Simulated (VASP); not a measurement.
Wanted: the native input for a VASP 6.6.1 run.

- Task: single point
- Functional: PBEsol
- Potentials or basis: VASP PAW PBE potentials, release 64 (Sn_d, Te)
- Cutoff: 500 eV
- k mesh: 6 × 6 × 6
- Occupations: fermi-dirac, width 0.1 eV
- Spin: no spin polarisation
- Dipole correction: no
- Further INCAR settings: ALGO = Normal; EDIFF = 1e-06; NBANDS = 17

The structure of SnTe lies in POSCAR:

```
SnTe
1.0
    0.0000000000      3.1309349374      3.1309349374
    3.1309349374      0.0000000000      3.1309349374
    3.1309349374      3.1309349374      0.0000000000
Sn Te
1 1
Direct
    0.0000000000      0.0000000000      0.0000000000
    0.7500000000      0.7500000000      0.7500000000
```

These files were run (other wordings do the same):

INCAR

```
  ALGO = Normal
  EDIFF = 1E-6
  ENCUT = 500
  GGA = PS
  GGA_COMPAT = False
  ISIF = 2
  ISMEAR = -1
  LASPH = True
  LCHARG = True
  LELF = True
  LREAL = False
  LVHAR = True
  LWAVE = False
  NBANDS = 17
  NELM = 120
  PREC = Accurate
  SIGMA = 0.1
```

KPOINTS

```
k-points
0
Gamma
  6 6 6
```

Potentials or basis: VASP PAW PBE potentials, release 64 (Sn_d, Te).

Run with:

```console
$ cat potpaw_PBE.64/Sn_d/POTCAR potpaw_PBE.64/Te/POTCAR > POTCAR
$ mpirun -np 1 vasp_std > vasp.out
```

It gave:

- Pressure: 20.0 GPa
- Band gap on the k mesh: zero (bands 10 and 11 overlap by 1.11 eV)

Caveat: the cell stands under pressure; the PAW data sets were made with another functional, which shifts forces and pressure a little; spin-orbit coupling is left out, which moves the levels of the heavy elements.

Run time: 9.4 s on 1 thread of Intel Xeon 8481C, with other jobs on the host, peak memory 0.18 GiB.
